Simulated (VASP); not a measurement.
A run of VASP 6.6.1 is set up as follows.

File INCAR:

```
SYSTEM = B
PREC     = Accurate       ! precision mode
ENCUT    = 500            ! plane-wave cutoff, eV
EDIFF    = 1E-6           ! SCF threshold, eV
ISMEAR   = 0              ! smearing method
SIGMA    = 0.02           ! smearing width, eV
LREAL    = .FALSE.        ! projectors in reciprocal space
LASPH    = .TRUE.         ! aspherical terms in the spheres
NELM     = 120            ! most SCF steps
ALGO     = Normal         ! electronic algorithm
ISIF     = 2              ! what is computed and relaxed
LWAVE    = .FALSE.        ! write WAVECAR
LCHARG   = .FALSE.        ! write CHGCAR
GGA      = PS             ! functional
NBANDS   = 62             ! bands
GGA_COMPAT= .FALSE.
```

File KPOINTS:

```
regular mesh
0
G
  6 6 4
  0 0 0
```

File POSCAR:

```
B
1.0
    5.0227036469      0.0000000000      0.0000000000
    0.0000000000      5.5881773736      0.0000000000
    0.0000000000      0.0000000000      6.8783112918
B
28
Direct
    0.6527449023      0.9078249175      0.2900247139
    0.3472550977      0.0921750825      0.2900247139
    0.1527449023      0.5921750825      0.2099752861
    0.8472550977      0.4078249175      0.2099752861
    0.3472550977      0.0921750825      0.7099752861
    0.6527449023      0.9078249175      0.7099752861
    0.8472550977      0.4078249175      0.7900247139
    0.1527449023      0.5921750825      0.7900247139
    0.1481794242      0.7715468222      0.0000000000
    0.8518205758      0.2284531778      0.0000000000
    0.6481794242      0.7284531778      0.5000000000
    0.3518205758      0.2715468222      0.5000000000
    0.8355105597      0.9915536499      0.5000000000
    0.1644894403      0.0084463501      0.5000000000
    0.3355105597      0.5084463501      0.0000000000
    0.6644894403      0.4915536499      0.0000000000
    0.3398247434      0.7812660230      0.3740994332
    0.6601752566      0.2187339770      0.3740994332
    0.8398247434      0.7187339770      0.1259005668
    0.1601752566      0.2812660230      0.1259005668
    0.6601752566      0.2187339770      0.6259005668
    0.3398247434      0.7812660230      0.6259005668
    0.1601752566      0.2812660230      0.8740994332
    0.8398247434      0.7187339770      0.8740994332
    0.1705908195      0.5223346704      0.5000000000
    0.8294091805      0.4776653296      0.5000000000
    0.6705908195      0.9776653296      0.0000000000
    0.3294091805      0.0223346704      0.0000000000
```

Potentials or basis: VASP PAW PBE potentials, release 64 (B).

Run with:

```sh
$ cat potpaw_PBE.64/B/POTCAR > POTCAR
$ mpirun -np 1 vasp_std > vasp.out
```

Estimate the band gap on the k mesh.

1.49 eV (least direct gap 1.64 eV).

What does it give for the largest force?

0.025 eV/Å.

Predict the pressure.

0.4 GPa.

Forces in eV/Å, atoms in the order of the input:
```
B    0.006 -0.002 -0.022
B   -0.006  0.002 -0.022
B    0.006  0.002  0.022
B   -0.006 -0.002  0.022
B   -0.006  0.002  0.022
B    0.006 -0.002  0.022
B   -0.006 -0.002 -0.022
B    0.006  0.002 -0.022
B    0.001  0.017  0.000
B   -0.001 -0.017  0.000
B    0.001 -0.017  0.000
B   -0.001  0.017  0.000
B    0.020  0.000  0.000
B   -0.020  0.000  0.000
B    0.020  0.000  0.000
B   -0.020  0.000  0.000
B   -0.006 -0.013 -0.020
B    0.006  0.013 -0.020
B   -0.006  0.013  0.020
B    0.006 -0.013  0.020
B    0.006  0.013  0.020
B   -0.006 -0.013  0.020
B    0.006 -0.013 -0.020
B   -0.006  0.013 -0.020
B    0.005  0.012  0.000
B   -0.005 -0.012  0.000
B    0.005 -0.012  0.000
B   -0.005  0.012  0.000
```

Caveat: the PAW data sets were made with another functional, which shifts forces and pressure a little. A k mesh can miss the band edges.

Timing: the PBEsol single point behind this (28 atoms in its input) needed 14 min on one MPI rank of virtual AMD Turin. The host was shared with other jobs, which can slow a run.
